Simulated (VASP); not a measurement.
# WSe2 in VASP: single point with r2SCAN

Aim: the single point of WSe2 with r2SCAN.

Everything below comes from runs of VASP 6.6.1. Logs are shortened: lines on timing, memory, paths and dates and some standing lists are left out, and cuts for length are marked.

### 1 The cell of the first run

The cell holds a slab with vacuum, 3 atoms: a = 3.280 Å, b = 3.280 Å, c = 24.960 Å, α = 90.00°, β = 90.00°, γ = 120.00°.

### 2 Single point, r2SCAN

POSCAR reads:

```
WSe2
1.0
    3.2799510231      0.0000000000      0.0000000000
   -1.6399755115      2.8405209092      0.0000000000
    0.0000000000      0.0000000000     24.9600000000
Se W
2 1
Direct
    0.6666666667      0.3333333333      0.2998678573
    0.6666666667      0.3333333333      0.4339519479
    0.3333333333      0.6666666667      0.3668896259
```

INCAR.step1 reads:

```
ALGO = Normal
DIPOL = 0.5 0.5 0.367
EDIFF = 1E-5
ENCUT = 440
GGA = PE
GGA_COMPAT = F
IDIPOL = 3
ISMEAR = 0
LASPH = T
LCHARG = F
LDIPOL = T
LREAL = F
LWAVE = T
NBANDS = 20
NELM = 120
NELMDL = -8
PREC = Accurate
SIGMA = 0.04
```

INCAR.step2 reads:

```
ALGO = Normal
DIPOL = 0.5 0.5 0.367
EDIFF = 1E-6
ENCUT = 440
GGA_COMPAT = F
IDIPOL = 3
ISIF = 2
ISMEAR = 0
ISTART = 1
LASPH = T
LCHARG = F
LDIPOL = T
LMIXTAU = T
LREAL = F
LWAVE = F
METAGGA = R2SCAN
NBANDS = 20
NELM = 120
PREC = Accurate
SIGMA = 0.04
```

KPOINTS reads:

```
k-points
0
Gamma
  12 12 1
```

Potentials or basis: VASP PAW PBE potentials, release 64 (Se, W_sv).

Command:

```sh
$ cat potpaw_PBE.64/Se/POTCAR potpaw_PBE.64/W_sv/POTCAR > POTCAR
$ cp INCAR.step1 INCAR
$ mpirun -np 1 vasp_std > vasp.out
$ cp INCAR.step2 INCAR
$ mpirun -np 1 vasp_std > vasp.out
```

OUTCAR:

```text
EDIFF = 1E-6
   ENCUT = 440
   ISIF = 2
   ISMEAR = 0
   ISTART = 1
   LASPH = T
   LREAL = F
   METAGGA = R2SCAN
   NELM = 120
   PREC = Accurate

 ion  position               nearest neighbor table
   1  0.667  0.333  0.300-   3 2.53   3 2.53   3 2.53
   2  0.667  0.333  0.434-   3 2.53   3 2.53   3 2.53
   3  0.333  0.667  0.367-   1 2.53   1 2.53   1 2.53   2 2.53   2 2.53   2 2.53

  LATTYP: Found a hexagonal cell.
 ALAT       =     3.2799510231
 C/A-ratio  =     7.6098697280

  Lattice vectors:

 A1 = (   3.2799510231,   0.0000000000,   0.0000000000)
 A2 = (  -1.6399755115,   2.8405209092,   0.0000000000)
 A3 = (   0.0000000000,   0.0000000000,  24.9600000000)

Analysis of symmetry for initial positions (statically):
=====================================================================
 Subroutine PRICEL returns:
 Original cell was already a primitive cell.

 Routine SETGRP: Setting up the symmetry group for a
 hexagonal supercell.

 Subroutine GETGRP returns: Found  6 space group operations
 (whereof  6 operations were pure point group operations)
 out of a pool of 24 trial point group operations.

The static configuration has the point symmetry C_3v.

Analysis of symmetry for dynamics (positions and initial velocities):
=====================================================================
 Subroutine PRICEL returns:
 Original cell was already a primitive cell.

 Routine SETGRP: Setting up the symmetry group for a
 hexagonal supercell.

 Subroutine GETGRP returns: Found  6 space group operations
 (whereof  6 operations were pure point group operations)
 out of a pool of 24 trial point group operations.

The dynamic configuration has the point symmetry C_3v.

 Subroutine INISYM returns: Found  6 space group operations
 (whereof  6 operations are pure point group operations),
 and found     1 'primitive' translations

----------------------------------------------------------------------------------------

                                     Primitive cell

  volume of cell :     232.5466

  direct lattice vectors                    reciprocal lattice vectors
     3.279951023  0.000000000  0.000000000     0.304882601  0.176024052  0.000000000
    -1.639975512  2.840520909  0.000000000     0.000000000  0.352048104  0.000000000
     0.000000000  0.000000000 24.960000000     0.000000000  0.000000000  0.040064103

  length of vectors
     3.279951023  3.279951023 24.960000000     0.352048104  0.352048104  0.040064103

  position of ions in fractional coordinates (direct lattice)
     0.666666667  0.333333333  0.299867857
     0.666666667  0.333333333  0.433951948
     0.333333333  0.666666667  0.366889626

  ion indices of the primitive-cell ions
   primitive index   ion index
                 1           1
                 2           2
                 3           3

----------------------------------------------------------------------------------------

 KPOINTS: k-points

Automatic generation of k-mesh.
 Grid dimensions read from file:
 generate k-points for:   12   12    1

 Generating k-lattice:

  Cartesian coordinates                     Fractional coordinates (reciprocal lattice)
     0.025406883  0.014668671  0.000000000     0.083333333  0.000000000  0.000000000
     0.000000000  0.029337342  0.000000000     0.000000000  0.083333333  0.000000000
     0.000000000  0.000000000  0.040064103     0.000000000  0.000000000  1.000000000

  Length of vectors
     0.029337342  0.029337342  0.040064103

  Shift w.r.t. Gamma in fractional coordinates (k-lattice)
     0.000000000  0.000000000  0.000000000

 Subroutine IBZKPT returns following result:
 ===========================================

 Found     19 irreducible k-points:

 Following reciprocal coordinates:
            Coordinates               Weight
  0.000000  0.000000  0.000000      1.000000
  0.083333  0.000000  0.000000      6.000000
  0.166667  0.000000  0.000000      6.000000
  0.250000  0.000000  0.000000      6.000000
  0.333333  0.000000  0.000000      6.000000
  0.416667  0.000000  0.000000      6.000000
[... 11 lines left out ...]
  0.333333  0.250000  0.000000     12.000000
  0.333333  0.333333  0.000000      2.000000
   k-points           NKPTS =     19   k-points in BZ     NKDIM =     19   number of bands    NBANDS=     20
   number of dos      NEDOS =    301   number of ions     NIONS =      3
   total plane-waves  NPLWV = 103680
   dimension x,y,z NGX =    24 NGY =   24 NGZ =  180
   dimension x,y,z NGXF=    48 NGYF=   48 NGZF=  360
   ions per type =               2   1
   NGX,Y,Z   is equivalent  to a cutoff of  12.16, 12.16, 11.99 a.u.
   NGXF,Y,Z  is equivalent  to a cutoff of  24.33, 24.33, 23.98 a.u.
 SYSTEM =  unknown system
   PREC   = accura    normal or accurate (medium, high low for compatibility)
   ISTART =      1    job   : 0-new  1-cont  2-samecut
   ICHARG =      0    charge: 1-file 2-atom 10-const
   ISPIN  =      1    spin polarized calculation?
   LNONCOLLINEAR =      F non collinear calculations
   LSORBIT =      F    spin-orbit coupling
   LASPH  =      T    aspherical Exc in radial PAW
   ENCUT  =  440.0 eV  32.34 Ry    5.69 a.u.   5.61  5.61 42.69*2*pi/ulx,y,z
   NELM   =    120;   NELMIN=  2; NELMDL=  0     # of ELM steps
   EDIFF  = 0.1E-05   stopping-criterion for ELM
   LREAL  =      F    real-space projection
   EDIFFG = 0.1E-04   stopping-criterion for IOM
   NSW    =      0    number of steps for IOM
   IBRION =     -1    ionic relax: 0-MD 1-quasi-New 2-CG
   NFREE  =      0    steps in history (QN), initial steepest desc. (CG)
   ISIF   =      2    stress and relaxation
   ISYM   =      2    0-nonsym 1-usesym 2-fastsym
   POTIM  = 0.5000    time-step for ionic-motion
   TEBEG  =    0.0;   TEEND  =   0.0 temperature during run
   PSTRESS=    0.0 pullay stress
   NELECT =      26.0000    total number of electrons
   NUPDOWN=      -1.0000    fix difference up-down
   EMIN   =  10.00;   EMAX   =-10.00  energy-range for DOS
   EFERMI =   0.00;   METHOD = LEGACY
   ISMEAR =     0;   SIGMA  =   0.04  broadening in eV -4-tet -1-fermi 0-gaus
   EFERMI_NEDOS =   21; number of points for ismear=-14 and -15
   IALGO  =     38    algorithm
   IMIX   =      4    mixing-type and parameters
     AMIX     =   0.40;   BMIX     =  1.00
     AMIX_MAG =   1.60;   BMIX_MAG =  1.00
  volume/ion in A,a.u.               =      77.52       523.10
  Fermi-wavevector in a.u.,A,eV,Ry     =   0.788671  1.490372  8.462854  0.622002
  Thomas-Fermi vector in A             =   1.893659
   LORBIT       =      0    0 simple, 1 ext, 2 COOP (PROOUT), +10 PAW based schemes
   METAGGA = R2SCAN    functional components
   LHFCALC =     F    Hartree Fock is set to
   AEXX    =    0.0000 exact exchange contribution
   IVDW    =     0    specifies the selected vdW correction
   LEPSILON=     F    determine dielectric tensor
   LRPA    =     F    only Hartree local field effects (RPA)
 non-spin polarized calculation
 Gauss-broadening in eV      SIGMA  =   0.04
  energy-cutoff  :      440.00
  volume of cell :      232.55
 maximum number of plane-waves:      4920
 NGX is ok and might be reduce to    24
   NGX = 11   NGY = 11   NGZ = 85

 number of electron      26.0000000 magnetization

 dipolmoment           0.000000      0.000000     -0.000039 electrons x Angstroem

 Free energy of the ion-electron system (eV)
  ---------------------------------------------------
  ext. energy  EPLUGINS =         0.00000000
  ---------------------------------------------------
  free energy    TOTEN  =       -81.73839723 eV

  energy without entropy =      -81.73839723  energy(sigma->0) =      -81.73839723

 E-fermi :  -2.1630     XC(G=0):  -3.2671

 val. band max:       -2.3936921916   @ k =   0.3333   0.3333   0.0000
 cond. band min:      -0.6116905886   @ k =   0.3333   0.3333   0.0000
 fundamental gap:      1.7820016030
 Fermi energy:        -2.1629732199

 k-point     1 :       0.0000    0.0000    0.0000
  band No.  band energies     occupation
      1     -78.3634      2.00000
      2     -41.9661      2.00000
      3     -41.8284      2.00000
      4     -41.8284      2.00000
      5     -17.8953      2.00000
      6     -16.5433      2.00000
[... 12 lines left out ...]
     19       2.9009      0.00000
     20       3.0545      0.00000

 k-point     2 :       0.0833    0.0000    0.0000
  band No.  band energies     occupation
      1     -78.3626      2.00000
      2     -41.9627      2.00000
      3     -41.8460      2.00000
      4     -41.8325      2.00000
      5     -17.7841      2.00000
      6     -16.4880      2.00000
[... 12 lines left out ...]
     19       3.0369      0.00000
     20       3.2550      0.00000

 k-point     3 :       0.1667    0.0000    0.0000
  band No.  band energies     occupation
      1     -78.3603      2.00000
      2     -41.9533      2.00000
      3     -41.8938      2.00000
      4     -41.8437      2.00000
      5     -17.4651      2.00000
      6     -16.3298      2.00000
[... 12 lines left out ...]
     19       3.4316      0.00000
     20       3.6888      0.00000

 k-point     4 :       0.2500    0.0000    0.0000
  band No.  band energies     occupation
      1     -78.3572      2.00000
      2     -41.9584      2.00000
      3     -41.9405      2.00000
      4     -41.8589      2.00000
      5     -16.9850      2.00000
      6     -16.0943      2.00000
[... 314 lines left out ...]
 k-point    18 :       0.3333    0.2500    0.0000
  band No.  band energies     occupation
      1     -78.3499      2.00000
      2     -42.0412      2.00000
      3     -41.9638      2.00000
      4     -41.9102      2.00000
      5     -15.5403      2.00000
      6     -15.3935      2.00000
[... 12 lines left out ...]
     19       5.1580      0.00000
     20       6.6749      0.00000

 k-point    19 :       0.3333    0.3333    0.0000
  band No.  band energies     occupation
      1     -78.3494      2.00000
      2     -42.0208      2.00000
      3     -41.9948      2.00000
      4     -41.9084      2.00000
      5     -15.4451      2.00000
      6     -15.3434      2.00000
[... 12 lines left out ...]
     19       4.4731      0.00000
     20       6.9435      0.00000

------------------------ aborting loop because EDIFF is reached ----------------------------------------

 vacuum level on the upper side and lower side of the slab       (xc-potential included)         0.055         0.056

  FORCE on cell =-STRESS in cart. coord.  units (eV):
  Direction    XX          YY          ZZ          XY          YZ          ZX
  --------------------------------------------------------------------------------------
  -------------------------------------------------------------------------------------
  Total        1.0897801      1.0897801      0.1316071      0.0000000      0.0000000      0.0000000
  in kB        7.5082641      7.5082641      0.9067341      0.0000000      0.0000000      0.0000000
  external PRESSURE =       5.3077541 kB  Pullay stress =       0.0000000 kB

 VOLUME and BASIS-vectors are now :
 -----------------------------------------------------------------------------
  energy-cutoff  :      440.00
  volume of cell :      232.55
      direct lattice vectors                 reciprocal lattice vectors
     3.279951023  0.000000000  0.000000000     0.304882601  0.176024052  0.000000000
    -1.639975512  2.840520909  0.000000000     0.000000000  0.352048104  0.000000000
     0.000000000  0.000000000 24.960000000     0.000000000  0.000000000  0.040064103

 POSITION                                       TOTAL-FORCE (eV/Angst)
 -----------------------------------------------------------------------------------
      1.63998      0.94684      7.48470         0.000000     -0.000000     -0.052917
      1.63998      0.94684     10.83144        -0.000000      0.000000      0.037528
     -0.00000      1.89368      9.15757         0.000000     -0.000000      0.015389
 -----------------------------------------------------------------------------------
    total drift:                               -0.000000     -0.000000     -0.000243

  FREE ENERGIE OF THE ION-ELECTRON SYSTEM (eV)
  ---------------------------------------------------
  free  energy   TOTEN  =       -81.7383972266 eV

  energy  without entropy=      -81.7383972266  energy(sigma->0) =      -81.73839723

 vacuum level on the upper side and lower side of the slab         2.956         2.958
```

It took 5.4 min on 1 thread of Intel Xeon 8481C, shared host; peak memory 0.38 GiB.

What came out:

```yaml
Free_energy: -81.7384 eV
Largest_force: 0.053 eV/Å
Band_gap_on_the_k_mesh: 1.78 eV
```

Forces on the atoms (eV/Å):
```
Se   0.000  0.000 -0.053
Se   0.000  0.000  0.038
W    0.000  0.000  0.015
```

Levels at points of the mesh, in eV from the valence-band top:
```
           k point  band 10  band 11  band 12  band 13  band 14  band 15  band 16  band 17
(0.00, 0.00, 0.00)    -2.37    -1.29    -1.29    -0.38     3.18     3.18     3.33     3.33
(0.50, 0.00, 0.00)    -3.17    -2.33    -1.07    -1.00     2.63     2.99     4.09     4.69
```

Caveat: the PAW data sets were made with another functional, which shifts forces and pressure a little; spin-orbit coupling is left out, which moves the levels of the heavy elements.
